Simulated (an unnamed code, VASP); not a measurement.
**Ag in VASP and in the unnamed code**

```
Ag
1.0
     0.00000    2.07375    2.01245
     2.07375    0.00000    2.01245
     2.07375    2.07375    0.00000
Ag
1
Direct
  0.00000 0.00000 0.00000
```

Change from the starting cell: strain +0.015 along x and y, -0.015 along z, atoms carried along.

Alike in both runs: task single point; functional PBE; k mesh 20 × 20 × 20; occupations gaussian, width 0.15 eV; no spin polarisation.

|  | VASP | unnamed code |
| --- | --- | --- |
| version | VASP 6.6.1 | unnamed code |
| potentials or method | VASP PAW PBE potentials, release 64 (Ag) | scalar-relativistic, plane waves, PAW |
| plane-wave cutoff (eV) | 520 | 420 |
| valence electrons in the cell | 11 | 19 |

The unnamed code gave:

| Property | Result |
| --- | --- |
| gap on the k mesh at the Fermi level (eV) | none |
| pressure (GPa) | 3.0 |
| traceless stress, the component that is largest in VASP (GPa) | 0.69 |

Q: What did VASP give for the same quantities?

A: gap on the k mesh at the Fermi level (eV): none; pressure (GPa): 2.9; traceless stress, the component that is largest in VASP (GPa): 0.69.

A gap of «none» marks a metal or a gap that the smearing closes. VASP's potentials hold 11 valence electrons a cell and the unnamed code's 19, so a difference there can come from the potentials and not from the codes.

Run times:

|  | VASP | unnamed code |
| --- | --- | --- |
| wall time | not given | 7.3 s |
| run on | 1 core | 1 thread |
| processor | Intel Xeon 6975P-C (Granite Rapids) | Intel Xeon Platinum 8259CL (Skylake/Cascade Lake) |
| launch command | `mpirun -np 1 vasp_std > vasp.out` | `dft run input.yaml --threads 1 --pin off --max-ram 2560MiB --backend cpu --events-out ev --progress --plain --runs-dir out` |

Each run was timed once on a host shared with other jobs, which can slow it. A time includes anything else that the run computed. The unnamed code was a development build.
